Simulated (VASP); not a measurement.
# ScAlN2 (P3m1) in VASP: single point with PBE

Aim: the single point of ScAlN2 with PBE.

Program: VASP 6.6.1. These are calculated values, not measurements. Logs are shortened: lines on timing, memory, paths and dates and some standing lists are left out, and cuts for length are marked.

## Step 1: The cell of the first run

It takes space group P3m1 (No. 156, trigonal). The conventional cell has a = 3.178 Å, b = 3.178 Å, c = 5.247 Å, α = 90.00°, β = 90.00°, γ = 120.00°. Sc (site symmetry 3m) has 6 N at 2.06 to 2.50 Å within 2.7 Å. Within 2.4 Å of Al (site symmetry 3m) lie 4 N at 1.83 to 1.99 Å. Within 2.4 Å of N (site symmetry 3m) lie 1 Al at 1.83 Å and 3 Sc at 2.06 Å. N (site symmetry 3m) has 3 Al at 1.99 Å and 3 Sc at 2.50 Å within 2.6 Å.

## Step 2: Single point, PBE

INCAR reads:

```
SYSTEM = ScAlN2
  ALGO = Normal
  EDIFF = 1E-6
  ENCUT = 600
  GGA = PE
  GGA_COMPAT = .False.
  ISIF = 2
  ISMEAR = 0
  LASPH = .True.
  LCHARG = .False.
  LREAL = .False.
  LWAVE = .False.
  NBANDS = 20
  NELM = 120
  PREC = Accurate
  SIGMA = 0.15
```

KPOINTS reads:

```
k-points
0
Gamma
  5 5 3
  0 0 0
```

POSCAR reads:

```
ScAlN2
1.0
    3.1783567808      0.0000000000      0.0000000000
   -1.5891783904      2.7525377144      0.0000000000
    0.0000000000      0.0000000000      5.2470573770
Sc Al N
1 1 2
Direct
    0.0000000000      0.0000000000      0.0559386589
    0.3333333333      0.6666666667      0.5851560160
    0.3333333333      0.6666666667      0.2359408893
    0.6666666667      0.3333333333      0.7329644358
```

Potentials or basis: VASP PAW PBE potentials, release 64 (Sc_sv, Al, N).

Command:

```
$ cat potpaw_PBE.64/Sc_sv/POTCAR potpaw_PBE.64/Al/POTCAR potpaw_PBE.64/N/POTCAR > POTCAR
$ mpirun -np 1 vasp_std > vasp.out
```

OUTCAR:

```text
SYSTEM = ScAlN2
   EDIFF = 1E-6
   ENCUT = 600
   GGA = PE
   ISIF = 2
   ISMEAR = 0
   LASPH = .True.
   LREAL = .False.
   NELM = 120
   PREC = Accurate

 ion  position               nearest neighbor table
   1  0.000  0.000  0.056-   3 2.06   3 2.06   3 2.06   4 2.50   4 2.50   4 2.50   2 3.08   2 3.08
                             2 3.08   2 3.33   2 3.33   2 3.33
   2  0.333  0.667  0.585-   3 1.83   4 1.99   4 1.99   4 1.99   1 3.08   1 3.08   1 3.08   1 3.33
                             1 3.33   1 3.33
   3  0.333  0.667  0.236-   2 1.83   1 2.06   1 2.06   1 2.06
   4  0.667  0.333  0.733-   2 1.99   2 1.99   2 1.99   1 2.50   1 2.50   1 2.50

  LATTYP: Found a hexagonal cell.
 ALAT       =     3.1783567808
 C/A-ratio  =     1.6508711069

  Lattice vectors:

 A1 = (   3.1783567808,   0.0000000000,   0.0000000000)
 A2 = (  -1.5891783904,   2.7525377144,   0.0000000000)
 A3 = (   0.0000000000,   0.0000000000,   5.2470573770)

Analysis of symmetry for initial positions (statically):
=====================================================================
 Subroutine PRICEL returns:
 Original cell was already a primitive cell.

 Routine SETGRP: Setting up the symmetry group for a
 hexagonal supercell.

 Subroutine GETGRP returns: Found  6 space group operations
 (whereof  6 operations were pure point group operations)
 out of a pool of 24 trial point group operations.

The static configuration has the point symmetry C_3v.

Analysis of symmetry for dynamics (positions and initial velocities):
=====================================================================
 Subroutine PRICEL returns:
 Original cell was already a primitive cell.

 Routine SETGRP: Setting up the symmetry group for a
 hexagonal supercell.

 Subroutine GETGRP returns: Found  6 space group operations
 (whereof  6 operations were pure point group operations)
 out of a pool of 24 trial point group operations.

The dynamic configuration has the point symmetry C_3v.

 Subroutine INISYM returns: Found  6 space group operations
 (whereof  6 operations are pure point group operations),
 and found     1 'primitive' translations

----------------------------------------------------------------------------------------

                                     Primitive cell

  volume of cell :      45.9041

  direct lattice vectors                    reciprocal lattice vectors
     3.178356781  0.000000000  0.000000000     0.314627988  0.181650554  0.000000000
    -1.589178390  2.752537714  0.000000000     0.000000000  0.363301107  0.000000000
     0.000000000  0.000000000  5.247057377     0.000000000  0.000000000  0.190583012

  length of vectors
     3.178356781  3.178356781  5.247057377     0.363301107  0.363301107  0.190583012

  position of ions in fractional coordinates (direct lattice)
     0.000000000  0.000000000  0.055938659
     0.333333333  0.666666667  0.585156016
     0.333333333  0.666666667  0.235940889
     0.666666667  0.333333333  0.732964436

  ion indices of the primitive-cell ions
   primitive index   ion index
                 1           1
                 2           2
                 3           3
                 4           4

----------------------------------------------------------------------------------------

 KPOINTS: k-points

Automatic generation of k-mesh.
 Grid dimensions read from file:
 generate k-points for:    5    5    3

 Generating k-lattice:

  Cartesian coordinates                     Fractional coordinates (reciprocal lattice)
     0.062925598  0.036330111  0.000000000     0.200000000 -0.000000000  0.000000000
     0.000000000  0.072660221  0.000000000     0.000000000  0.200000000  0.000000000
     0.000000000  0.000000000  0.063527671     0.000000000  0.000000000  0.333333333

  Length of vectors
     0.072660221  0.072660221  0.063527671

  Shift w.r.t. Gamma in fractional coordinates (k-lattice)
     0.000000000  0.000000000  0.000000000

 Subroutine IBZKPT returns following result:
 ===========================================

 Found     12 irreducible k-points:

 Following reciprocal coordinates:
            Coordinates               Weight
  0.000000  0.000000  0.000000      1.000000
  0.200000  0.000000  0.000000      6.000000
  0.400000  0.000000  0.000000      6.000000
  0.200000  0.200000  0.000000      6.000000
  0.400000  0.200000  0.000000      6.000000
  0.000000  0.000000  0.333333      2.000000
  0.200000  0.000000  0.333333      6.000000
  0.000000  0.200000  0.333333      6.000000
  0.400000  0.000000  0.333333      6.000000
  0.000000  0.400000  0.333333      6.000000
  0.200000  0.200000  0.333333     12.000000
  0.400000  0.200000  0.333333     12.000000
   k-points           NKPTS =     12   k-points in BZ     NKDIM =     12   number of bands    NBANDS=     20
   number of dos      NEDOS =    301   number of ions     NIONS =      4
   total plane-waves  NPLWV =  32928
   dimension x,y,z NGX =    28 NGY =   28 NGZ =   42
   dimension x,y,z NGXF=    56 NGYF=   56 NGZF=   84
   ions per type =               1   1   2
   NGX,Y,Z   is equivalent  to a cutoff of  14.65, 14.65, 13.31 a.u.
   NGXF,Y,Z  is equivalent  to a cutoff of  29.29, 29.29, 26.61 a.u.
 SYSTEM =  ScAlN2
   PREC   = accura    normal or accurate (medium, high low for compatibility)
   ISTART =      0    job   : 0-new  1-cont  2-samecut
   ICHARG =      2    charge: 1-file 2-atom 10-const
   ISPIN  =      1    spin polarized calculation?
   LNONCOLLINEAR =      F non collinear calculations
   LSORBIT =      F    spin-orbit coupling
   LASPH  =      T    aspherical Exc in radial PAW
   ENCUT  =  600.0 eV  44.10 Ry    6.64 a.u.   6.35  6.35 10.48*2*pi/ulx,y,z
   NELM   =    120;   NELMIN=  2; NELMDL= -5     # of ELM steps
   EDIFF  = 0.1E-05   stopping-criterion for ELM
   LREAL  =      F    real-space projection
   EDIFFG = 0.1E-04   stopping-criterion for IOM
   NSW    =      0    number of steps for IOM
   IBRION =     -1    ionic relax: 0-MD 1-quasi-New 2-CG
   NFREE  =      0    steps in history (QN), initial steepest desc. (CG)
   ISIF   =      2    stress and relaxation
   ISYM   =      2    0-nonsym 1-usesym 2-fastsym
   POTIM  = 0.5000    time-step for ionic-motion
   TEBEG  =    0.0;   TEEND  =   0.0 temperature during run
   PSTRESS=    0.0 pullay stress
   NELECT =      24.0000    total number of electrons
   NUPDOWN=      -1.0000    fix difference up-down
   EMIN   =  10.00;   EMAX   =-10.00  energy-range for DOS
   EFERMI =   0.00;   METHOD = LEGACY
   ISMEAR =     0;   SIGMA  =   0.15  broadening in eV -4-tet -1-fermi 0-gaus
   EFERMI_NEDOS =   21; number of points for ismear=-14 and -15
   IALGO  =     38    algorithm
   IMIX   =      4    mixing-type and parameters
     AMIX     =   0.40;   BMIX     =  1.00
     AMIX_MAG =   1.60;   BMIX_MAG =  1.00
  volume/ion in A,a.u.               =      11.48        77.44
  Fermi-wavevector in a.u.,A,eV,Ry     =   1.318848  2.492261 23.665421  1.739359
  Thomas-Fermi vector in A             =   2.448788
   LORBIT       =      0    0 simple, 1 ext, 2 COOP (PROOUT), +10 PAW based schemes
   GGA     = PE    functional components
   LHFCALC =     F    Hartree Fock is set to
   AEXX    =    0.0000 exact exchange contribution
   IVDW    =     0    specifies the selected vdW correction
   LEPSILON=     F    determine dielectric tensor
   LRPA    =     F    only Hartree local field effects (RPA)
 non-spin polarized calculation
 Gauss-broadening in eV      SIGMA  =   0.15
  energy-cutoff  :      600.00
  volume of cell :       45.90
 maximum number of plane-waves:      1545
 NGX is ok and might be reduce to    28
   NGX = 13   NGY = 13   NGZ = 21

 number of electron      24.0000000 magnetization

 Free energy of the ion-electron system (eV)
  ---------------------------------------------------
  ext. energy  EPLUGINS =         0.00000000
  ---------------------------------------------------
  free energy    TOTEN  =       -32.47459311 eV

  energy without entropy =      -32.47459311  energy(sigma->0) =      -32.47459311

 E-fermi :   5.6296     XC(G=0): -11.1702

 val. band max:        4.9507804154   @ k =   0.0000   0.0000   0.0000
 cond. band min:       7.9745016371   @ k =   0.4000   0.0000   0.0000
 fundamental gap:      3.0237212217
 Fermi energy:         5.6295535533

 k-point     1 :       0.0000    0.0000    0.0000
  band No.  band energies     occupation
      1     -42.1870      2.00000
      2     -20.9983      2.00000
      3     -20.6193      2.00000
      4     -20.6193      2.00000
      5      -9.2829      2.00000
      6      -6.8736      2.00000
[... 12 lines left out ...]
     19      12.6354      0.00000
     20      16.0983      0.00000

 k-point     2 :       0.2000    0.0000    0.0000
  band No.  band energies     occupation
      1     -42.1640      2.00000
      2     -20.9626      2.00000
      3     -20.8095      2.00000
      4     -20.6586      2.00000
      5      -8.8129      2.00000
      6      -6.7944      2.00000
[... 12 lines left out ...]
     19      13.4659      0.00000
     20      15.0669      0.00000

 k-point     3 :       0.4000    0.0000    0.0000
  band No.  band energies     occupation
      1     -42.1266      2.00000
      2     -21.1196      2.00000
      3     -20.8864      2.00000
      4     -20.7216      2.00000
      5      -7.8819      2.00000
      6      -6.7001      2.00000
[... 12 lines left out ...]
     19      13.1982      0.00000
     20      15.5300      0.00000

 k-point     4 :       0.2000    0.2000    0.0000
  band No.  band energies     occupation
      1     -42.1338      2.00000
      2     -21.0190      2.00000
      3     -20.8964      2.00000
      4     -20.7600      2.00000
      5      -8.0971      2.00000
      6      -6.6963      2.00000
[... 12 lines left out ...]
     19      14.2995      0.00000
     20      15.5849      0.00000

 k-point     5 :       0.4000    0.2000    0.0000
  band No.  band energies     occupation
      1     -42.1151      2.00000
      2     -21.1064      2.00000
      3     -20.8684      2.00000
      4     -20.8480      2.00000
      5      -7.5743      2.00000
      6      -6.6197      2.00000
[... 12 lines left out ...]
     19      14.4376      0.00000
     20      16.1807      0.00000

 k-point     6 :       0.0000    0.0000    0.3333
  band No.  band energies     occupation
      1     -42.1869      2.00000
      2     -21.0022      2.00000
      3     -20.6192      2.00000
      4     -20.6192      2.00000
      5      -9.0511      2.00000
      6      -7.2644      2.00000
[... 12 lines left out ...]
     19      12.8394      0.00000
     20      15.6237      0.00000

 k-point     7 :       0.2000    0.0000    0.3333
  band No.  band energies     occupation
      1     -42.1640      2.00000
      2     -20.9655      2.00000
      3     -20.8092      2.00000
      4     -20.6586      2.00000
      5      -8.6459      2.00000
      6      -7.0477      2.00000
[... 12 lines left out ...]
     19      13.8320      0.00000
     20      15.1894      0.00000

 k-point     8 :       0.0000    0.2000    0.3333
  band No.  band energies     occupation
      1     -42.1640      2.00000
      2     -20.9654      2.00000
      3     -20.8093      2.00000
      4     -20.6586      2.00000
      5      -8.6673      2.00000
      6      -7.0080      2.00000
[... 12 lines left out ...]
     19      13.3655      0.00000
     20      15.3233      0.00000

 k-point     9 :       0.4000    0.0000    0.3333
  band No.  band energies     occupation
      1     -42.1266      2.00000
      2     -21.1190      2.00000
      3     -20.8878      2.00000
      4     -20.7215      2.00000
      5      -7.8666      2.00000
      6      -6.7127      2.00000
[... 12 lines left out ...]
     19      13.7739      0.00000
     20      15.2452      0.00000

 k-point    10 :       0.0000    0.4000    0.3333
  band No.  band energies     occupation
      1     -42.1266      2.00000
      2     -21.1189      2.00000
      3     -20.8878      2.00000
      4     -20.7215      2.00000
      5      -7.9345      2.00000
      6      -6.5991      2.00000
[... 12 lines left out ...]
     19      13.2684      0.00000
     20      15.2828      0.00000

 k-point    11 :       0.2000    0.2000    0.3333
  band No.  band energies     occupation
      1     -42.1338      2.00000
      2     -21.0185      2.00000
      3     -20.8980      2.00000
      4     -20.7598      2.00000
      5      -8.0579      2.00000
      6      -6.7358      2.00000
[... 12 lines left out ...]
     19      13.9508      0.00000
     20      14.9441      0.00000

 k-point    12 :       0.4000    0.2000    0.3333
  band No.  band energies     occupation
      1     -42.1150      2.00000
      2     -21.1058      2.00000
      3     -20.8694      2.00000
      4     -20.8478      2.00000
      5      -7.6052      2.00000
      6      -6.5826      2.00000
[... 12 lines left out ...]
     19      14.4179      0.00000
     20      15.2627      0.00000

------------------------ aborting loop because EDIFF is reached ----------------------------------------

  FORCE on cell =-STRESS in cart. coord.  units (eV):
  Direction    XX          YY          ZZ          XY          YZ          ZX
  --------------------------------------------------------------------------------------
  -------------------------------------------------------------------------------------
  Total        0.0527144      0.0527144      0.1228194      0.0000000      0.0000000     -0.0000000
  in kB        1.8398733      1.8398733      4.2867260      0.0000000      0.0000000     -0.0000000
  external PRESSURE =       2.6554909 kB  Pullay stress =       0.0000000 kB

 VOLUME and BASIS-vectors are now :
 -----------------------------------------------------------------------------
  energy-cutoff  :      600.00
  volume of cell :       45.90
      direct lattice vectors                 reciprocal lattice vectors
     3.178356781  0.000000000  0.000000000     0.314627988  0.181650554  0.000000000
    -1.589178390  2.752537714  0.000000000     0.000000000  0.363301107  0.000000000
     0.000000000  0.000000000  5.247057377     0.000000000  0.000000000  0.190583012

 POSITION                                       TOTAL-FORCE (eV/Angst)
 -----------------------------------------------------------------------------------
      0.00000      0.00000      0.29351         0.000000     -0.000000     -0.104266
     -0.00000      1.83503      3.07035         0.000000     -0.000000      0.016290
     -0.00000      1.83503      1.23800        -0.000000      0.000000      0.137483
      1.58918      0.91751      3.84591         0.000000     -0.000000     -0.049506
 -----------------------------------------------------------------------------------
    total drift:                                0.000000      0.000000     -0.000770

  FREE ENERGIE OF THE ION-ELECTRON SYSTEM (eV)
  ---------------------------------------------------
  free  energy   TOTEN  =       -32.4745931054 eV

  energy  without entropy=      -32.4745931054  energy(sigma->0) =      -32.47459311
```

Run time: 28 s. Hardware: 1 thread of Intel Xeon 8259CL, shared host; peak memory 0.18 GiB.

Results:

* Free energy: -32.4746 eV
* Pressure: 0.3 GPa
* Largest force: 0.137 eV/Å
* Band gap on the k mesh: 3.02 eV, indirect (least direct gap 3.40 eV)

Forces in eV/Å, atoms in the order of the input:
```
Sc   0.000  0.000 -0.104
Al   0.000  0.000  0.016
N    0.000  0.000  0.137
N    0.000  0.000 -0.050
```

Stress tensor (GPa, compression positive):
```
0.18 0.00 0.00
0.00 0.18 0.00
0.00 0.00 0.43
```

Levels at points of the mesh, in eV from the valence-band top:
| k point | band 8 | band 9 | band 10 | band 11 | band 12 | band 13 | band 14 | band 15 | band 16 | band 17 |
| --- | --- | --- | --- | --- | --- | --- | --- | --- | --- | --- |
| (0.00, 0.00, 0.00) | -1.30 | -1.30 | -0.17 | 0.00 | 0.00 | 3.94 | 4.70 | 4.70 | 5.12 | 7.25 |

Caveat: the k points lie up to 0.46 Å⁻¹ apart.
